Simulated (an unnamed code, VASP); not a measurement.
## One calculation of ZrC, two programs

```xyz
2
Lattice="0.0000 2.2457 2.2457 2.2457 0.0000 2.2457 2.2457 2.2457 0.0000" Properties=species:S:1:pos:R:3 pbc="T T T"
Zr    0.0000    0.0000    0.0000
C     2.2457    2.2457    2.2457
```

Alike in both runs: task relaxation of cell and atoms; functional PBE; k mesh 7 × 7 × 7; no spin polarisation.

```csv
,VASP,unnamed code
version,VASP 6.6.1,unnamed code
potentials or method,"VASP PAW PBE potentials, release 64 (Zr_sv, C), cutoff 600 eV",PAW plane waves
occupations,"fermi-dirac, width 0.1 eV",fermi-dirac
valence electrons in the cell,16,16
```

```csv
,VASP,unnamed code,unnamed code less VASP
"gap on the k mesh at the Fermi level, each at its own relaxed structure (eV)",none,none,-
relaxed volume (Å³/atom),13.07,13.05,-0.015
relaxed cell length with the largest relative difference (Å),3.331,3.330,-0.0012
```

A gap of «none» marks a metal or a gap that the smearing closes.

Noted on VASP's run: the volume moved by over 15 %.

Time and hardware:

|  | VASP | unnamed code |
| --- | --- | --- |
| wall time | not given | 6 s |
| run on | 1 core | 1 thread |
| processor | Intel Xeon 8259CL | Intel Xeon Platinum 8259CL (Skylake/Cascade Lake) |
| launch command | `mpirun -np 1 vasp_std > vasp.out` | `dft run input.yaml --threads 1 --pin off --max-ram 2560MiB --backend cpu --events-out ev --progress --plain --runs-dir out` |

Each time is that of a single run on a host shared with other jobs, which can slow it. The unnamed code's time covers its whole relaxation, of 7 steps. The unnamed code was a development build.
